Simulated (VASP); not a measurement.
# Si2Ni in VASP: single point with PBE

Aim: the single point of Si2Ni with PBE.

Everything below comes from runs of VASP 6.6.1. Logs are shortened: lines on timing, memory, paths and dates and some standing lists are left out, and cuts for length are marked.

### 1 The cell of the first run

The cell holds a slab with vacuum, 6 atoms: a = 3.952 Å, b = 3.952 Å, c = 28.501 Å, α = 90.00°, β = 90.00°, γ = 120.00°.

### 2 Single point, PBE

The input, INCAR:

```
SYSTEM = Si2Ni
  ALGO = Normal
  DIPOL = 0.5 0.5 0.706
  EDIFF = 1E-6
  ENCUT = 520
  GGA = PE
  GGA_COMPAT = .False.
  IDIPOL = 3
  ISIF = 2
  ISMEAR = 1
  LASPH = .True.
  LCHARG = .False.
  LDIPOL = .True.
  LREAL = .False.
  LWAVE = .False.
  NBANDS = 27
  NELM = 120
  NELMDL = -8
  PREC = Accurate
  SIGMA = 0.1
```

The input, KPOINTS:

```
k-points
0
Gamma
  12 12 1
  0 0 0
```

The input, POSCAR:

```
Si2Ni
1.0
    3.9524619548      0.0000000000      0.0000000000
   -1.9762309774      3.4229324603      0.0000000000
    0.0000000000      0.0000000000     28.5010985302
Si Ni
4 2
Direct
    1.0000000000      0.0000000000      0.6290759561
    0.3333333333      0.6666666667      0.6776454780
    0.6666666667      0.3333333333      0.7355461596
    1.0000000000      0.0000000000      0.7826202092
    0.6666666667      0.3333333333      0.6525162101
    0.3333333333      0.6666666667      0.7584049801
```

Potentials or basis: VASP PAW PBE potentials, release 64 (Si, Ni).

Command:

```bash
> cat potpaw_PBE.64/Si/POTCAR potpaw_PBE.64/Ni/POTCAR > POTCAR
> mpirun -np 1 vasp_std > vasp.out
```

OUTCAR:

```text
SYSTEM = Si2Ni
   EDIFF = 1E-6
   ENCUT = 520
   GGA = PE
   ISIF = 2
   ISMEAR = 1
   LASPH = .True.
   LREAL = .False.
   NELM = 120
   NELMDL = -8
   PREC = Accurate

 ion  position               nearest neighbor table
   1  0.000  0.000  0.629-   5 2.38   5 2.38   5 2.38   2 2.67   2 2.67   2 2.67
   2  0.333  0.667  0.678-   6 2.30   5 2.39   5 2.39   5 2.39   1 2.67   1 2.67   1 2.67   3 2.82
                             3 2.82   3 2.82
   3  0.667  0.333  0.736-   5 2.37   6 2.37   6 2.37   6 2.37   4 2.65   4 2.65   4 2.65   2 2.82
                             2 2.82   2 2.82
   4  0.000  0.000  0.783-   6 2.38   6 2.38   6 2.38   3 2.65   3 2.65   3 2.65
   5  0.667  0.333  0.653-   3 2.37   1 2.38   1 2.38   1 2.38   2 2.39   2 2.39   2 2.39
   6  0.333  0.667  0.758-   2 2.30   3 2.37   3 2.37   3 2.37   4 2.38   4 2.38   4 2.38

  LATTYP: Found a hexagonal cell.
 ALAT       =     3.9524619548
 C/A-ratio  =     7.2109735289

  Lattice vectors:

 A1 = (   3.9524619548,   0.0000000000,   0.0000000000)
 A2 = (  -1.9762309774,   3.4229324603,   0.0000000000)
 A3 = (   0.0000000000,   0.0000000000,  28.5010985302)

Analysis of symmetry for initial positions (statically):
=====================================================================
 Subroutine PRICEL returns:
 Original cell was already a primitive cell.

 Routine SETGRP: Setting up the symmetry group for a
 hexagonal supercell.

 Subroutine GETGRP returns: Found  6 space group operations
 (whereof  6 operations were pure point group operations)
 out of a pool of 24 trial point group operations.

The static configuration has the point symmetry C_3v.

Analysis of symmetry for dynamics (positions and initial velocities):
=====================================================================
 Subroutine PRICEL returns:
 Original cell was already a primitive cell.

 Routine SETGRP: Setting up the symmetry group for a
 hexagonal supercell.

 Subroutine GETGRP returns: Found  6 space group operations
 (whereof  6 operations were pure point group operations)
 out of a pool of 24 trial point group operations.

The dynamic configuration has the point symmetry C_3v.

 Subroutine INISYM returns: Found  6 space group operations
 (whereof  6 operations are pure point group operations),
 and found     1 'primitive' translations

----------------------------------------------------------------------------------------

                                     Primitive cell

  volume of cell :     385.5917

  direct lattice vectors                    reciprocal lattice vectors
     3.952461955  0.000000000  0.000000000     0.253006863  0.146073580  0.000000000
    -1.976230977  3.422932460  0.000000000     0.000000000  0.292147161  0.000000000
     0.000000000  0.000000000 28.501098530     0.000000000  0.000000000  0.035086367

  length of vectors
     3.952461955  3.952461955 28.501098530     0.292147161  0.292147161  0.035086367

  position of ions in fractional coordinates (direct lattice)
     0.000000000  0.000000000  0.629075956
     0.333333333  0.666666667  0.677645478
     0.666666667  0.333333333  0.735546160
     0.000000000  0.000000000  0.782620209
     0.666666667  0.333333333  0.652516210
     0.333333333  0.666666667  0.758404980

  ion indices of the primitive-cell ions
   primitive index   ion index
                 1           1
                 2           2
                 3           3
                 4           4
                 5           5
                 6           6

----------------------------------------------------------------------------------------

 KPOINTS: k-points

Automatic generation of k-mesh.
 Grid dimensions read from file:
 generate k-points for:   12   12    1

 Generating k-lattice:

  Cartesian coordinates                     Fractional coordinates (reciprocal lattice)
     0.021083905  0.012172798  0.000000000     0.083333333 -0.000000000  0.000000000
     0.000000000  0.024345597  0.000000000     0.000000000  0.083333333  0.000000000
     0.000000000  0.000000000  0.035086367     0.000000000  0.000000000  1.000000000

  Length of vectors
     0.024345597  0.024345597  0.035086367

  Shift w.r.t. Gamma in fractional coordinates (k-lattice)
     0.000000000  0.000000000  0.000000000

 Subroutine IBZKPT returns following result:
 ===========================================

 Found     19 irreducible k-points:

 Following reciprocal coordinates:
            Coordinates               Weight
  0.000000  0.000000  0.000000      1.000000
  0.083333  0.000000  0.000000      6.000000
  0.166667  0.000000  0.000000      6.000000
  0.250000  0.000000  0.000000      6.000000
  0.333333 -0.000000  0.000000      6.000000
  0.416667  0.000000  0.000000      6.000000
[... 11 lines left out ...]
  0.333333  0.250000  0.000000     12.000000
  0.333333  0.333333  0.000000      2.000000
   k-points           NKPTS =     19   k-points in BZ     NKDIM =     19   number of bands    NBANDS=     27
   number of dos      NEDOS =    301   number of ions     NIONS =      6
   total plane-waves  NPLWV = 194400
   dimension x,y,z NGX =    30 NGY =   30 NGZ =  216
   dimension x,y,z NGXF=    60 NGYF=   60 NGZF=  432
   ions per type =               4   2
   NGX,Y,Z   is equivalent  to a cutoff of  12.62, 12.62, 12.60 a.u.
   NGXF,Y,Z  is equivalent  to a cutoff of  25.24, 25.24, 25.20 a.u.
 SYSTEM =  Si2Ni
   PREC   = accura    normal or accurate (medium, high low for compatibility)
   ISTART =      0    job   : 0-new  1-cont  2-samecut
   ICHARG =      2    charge: 1-file 2-atom 10-const
   ISPIN  =      1    spin polarized calculation?
   LNONCOLLINEAR =      F non collinear calculations
   LSORBIT =      F    spin-orbit coupling
   LASPH  =      T    aspherical Exc in radial PAW
   ENCUT  =  520.0 eV  38.22 Ry    6.18 a.u.   7.35  7.35 52.99*2*pi/ulx,y,z
   NELM   =    120;   NELMIN=  2; NELMDL= -8     # of ELM steps
   EDIFF  = 0.1E-05   stopping-criterion for ELM
   LREAL  =      F    real-space projection
   EDIFFG = 0.1E-04   stopping-criterion for IOM
   NSW    =      0    number of steps for IOM
   IBRION =     -1    ionic relax: 0-MD 1-quasi-New 2-CG
   NFREE  =      0    steps in history (QN), initial steepest desc. (CG)
   ISIF   =      2    stress and relaxation
   ISYM   =      2    0-nonsym 1-usesym 2-fastsym
   POTIM  = 0.5000    time-step for ionic-motion
   TEBEG  =    0.0;   TEEND  =   0.0 temperature during run
   PSTRESS=    0.0 pullay stress
   NELECT =      36.0000    total number of electrons
   NUPDOWN=      -1.0000    fix difference up-down
   EMIN   =  10.00;   EMAX   =-10.00  energy-range for DOS
   EFERMI =   0.00;   METHOD = LEGACY
   ISMEAR =     1;   SIGMA  =   0.10  broadening in eV -4-tet -1-fermi 0-gaus
   EFERMI_NEDOS =   21; number of points for ismear=-14 and -15
   IALGO  =     38    algorithm
   IMIX   =      4    mixing-type and parameters
     AMIX     =   0.40;   BMIX     =  1.00
     AMIX_MAG =   1.60;   BMIX_MAG =  1.00
  volume/ion in A,a.u.               =      64.27       433.68
  Fermi-wavevector in a.u.,A,eV,Ry     =   0.742677  1.403455  7.504547  0.551569
  Thomas-Fermi vector in A             =   1.837612
   LORBIT       =      0    0 simple, 1 ext, 2 COOP (PROOUT), +10 PAW based schemes
   GGA     = PE    functional components
   LHFCALC =     F    Hartree Fock is set to
   AEXX    =    0.0000 exact exchange contribution
   IVDW    =     0    specifies the selected vdW correction
   LEPSILON=     F    determine dielectric tensor
   LRPA    =     F    only Hartree local field effects (RPA)
 non-spin polarized calculation
 Methfessel and Paxton  Order N= 1 SIGMA  =   0.10
  energy-cutoff  :      520.00
  volume of cell :      385.59
 maximum number of plane-waves:     10467
 NGX is ok and might be reduce to    30
   NGX = 15   NGY = 15   NGZ =105

 dipolmoment           0.000000      0.000000      0.002010 electrons x Angstroem

 number of electron      36.0000014 magnetization

 dipolmoment           0.000000      0.000000     -0.001654 electrons x Angstroem

 Free energy of the ion-electron system (eV)
  ---------------------------------------------------
  ext. energy  EPLUGINS =         0.00000000
  ---------------------------------------------------
  free energy    TOTEN  =       -32.85966359 eV

  energy without entropy =      -32.85719063  energy(sigma->0) =      -32.85883927

 E-fermi :  -1.5901     XC(G=0):  -3.0809

 val. band max:       -1.6103624737   @ k =   0.0833   0.0833   0.0000
 cond. band min:      -1.5672016012   @ k =   0.3333  -0.0000   0.0000
 fundamental gap:      0.0431608725
 Fermi energy:        -1.5901489914

 k-point     1 :       0.0000    0.0000    0.0000
  band No.  band energies     occupation
      1     -14.1472      2.00000
      2     -12.3071      2.00000
      3      -8.6300      2.00000
      4      -6.1171      2.00000
      5      -6.1171      2.00000
      6      -5.8899      2.00000
[... 19 lines left out ...]
     26       1.6984      0.00000
     27       2.5159      0.00000

 k-point     2 :       0.0833    0.0000    0.0000
  band No.  band energies     occupation
      1     -14.0625      2.00000
      2     -12.2240      2.00000
      3      -8.6005      2.00000
      4      -6.4378      2.00000
      5      -6.1107      2.00000
      6      -5.9938      2.00000
[... 19 lines left out ...]
     26       2.1894      0.00000
     27       2.6401      0.00000

 k-point     3 :       0.1667    0.0000    0.0000
  band No.  band energies     occupation
      1     -13.8097      2.00000
      2     -11.9773      2.00000
      3      -8.5422      2.00000
      4      -7.0602      2.00000
      5      -6.2619      2.00000
      6      -6.0822      2.00000
[... 444 lines left out ...]
      1     -11.2318      2.00000
      2     -10.4067      2.00000
      3      -9.6810      2.00000
      4      -9.4449      2.00000
      5      -7.4846      2.00000
      6      -6.6484      2.00000
[... 19 lines left out ...]
     26       4.0012      0.00000
     27       4.3547      0.00000

 k-point    19 :       0.3333    0.3333    0.0000
  band No.  band energies     occupation
      1     -10.6201      2.00000
      2     -10.5801      2.00000
      3     -10.0656      2.00000
      4      -9.3781      2.00000
      5      -7.2884      2.00000
      6      -7.2537      2.00000
[... 19 lines left out ...]
     26       4.2151      0.00000
     27       4.4900      0.00000

------------------------ aborting loop because EDIFF is reached ----------------------------------------

 vacuum level on the upper side and lower side of the slab       (xc-potential included)        -0.023        -0.002

  FORCE on cell =-STRESS in cart. coord.  units (eV):
  Direction    XX          YY          ZZ          XY          YZ          ZX
  --------------------------------------------------------------------------------------
  -------------------------------------------------------------------------------------
  Total       -6.0520195     -6.0520195      0.0492851      0.0000000      0.0000000      0.0000000
  in kB      -25.1468317    -25.1468317      0.2047852      0.0000000      0.0000000      0.0000000
  external PRESSURE =     -16.6962928 kB  Pullay stress =       0.0000000 kB

 VOLUME and BASIS-vectors are now :
 -----------------------------------------------------------------------------
  energy-cutoff  :      520.00
  volume of cell :      385.59
      direct lattice vectors                 reciprocal lattice vectors
     3.952461955  0.000000000  0.000000000     0.253006863  0.146073580  0.000000000
    -1.976230977  3.422932460  0.000000000     0.000000000  0.292147161  0.000000000
     0.000000000  0.000000000 28.501098530     0.000000000  0.000000000  0.035086367

 POSITION                                       TOTAL-FORCE (eV/Angst)
 -----------------------------------------------------------------------------------
      0.00000      0.00000     17.92936         0.000000      0.000000      0.108797
     -0.00000      2.28195     19.31364        -0.000000      0.000000     -0.415372
      1.97623      1.14098     20.96387         0.000000     -0.000000     -0.053426
      0.00000      0.00000     22.30554        -0.000000      0.000000     -0.010719
      1.97623      1.14098     18.59743        -0.000000     -0.000000      0.173932
     -0.00000      2.28195     21.61538         0.000000     -0.000000      0.196788
 -----------------------------------------------------------------------------------
    total drift:                               -0.000000     -0.000000     -0.002207

  FREE ENERGIE OF THE ION-ELECTRON SYSTEM (eV)
  ---------------------------------------------------
  free  energy   TOTEN  =       -32.8596635888 eV

  energy  without entropy=      -32.8571906292  energy(sigma->0) =      -32.85883927

 vacuum level on the upper side and lower side of the slab         3.021         3.043
```

Run time: 11 min. Hardware: 1 thread of Intel Xeon 8481C, shared host; peak memory 0.52 GiB.

Results:

```
Free energy            : -32.8597 eV
Largest force          : 0.415 eV/Å
Band gap on the k mesh : zero (bands 18 and 19 overlap by 1.83 eV)
```

Forces on the atoms (eV/Å):
```
Si   0.000  0.000  0.109
Si   0.000  0.000 -0.415
Si   0.000  0.000 -0.053
Si   0.000  0.000 -0.011
Ni   0.000  0.000  0.174
Ni   0.000  0.000  0.197
```

Spin polarisation is off, so any magnetic state and its effect on volume and gap are missing.

The gap in the log of VASP goes by the Fermi energy; the results here count the filled bands.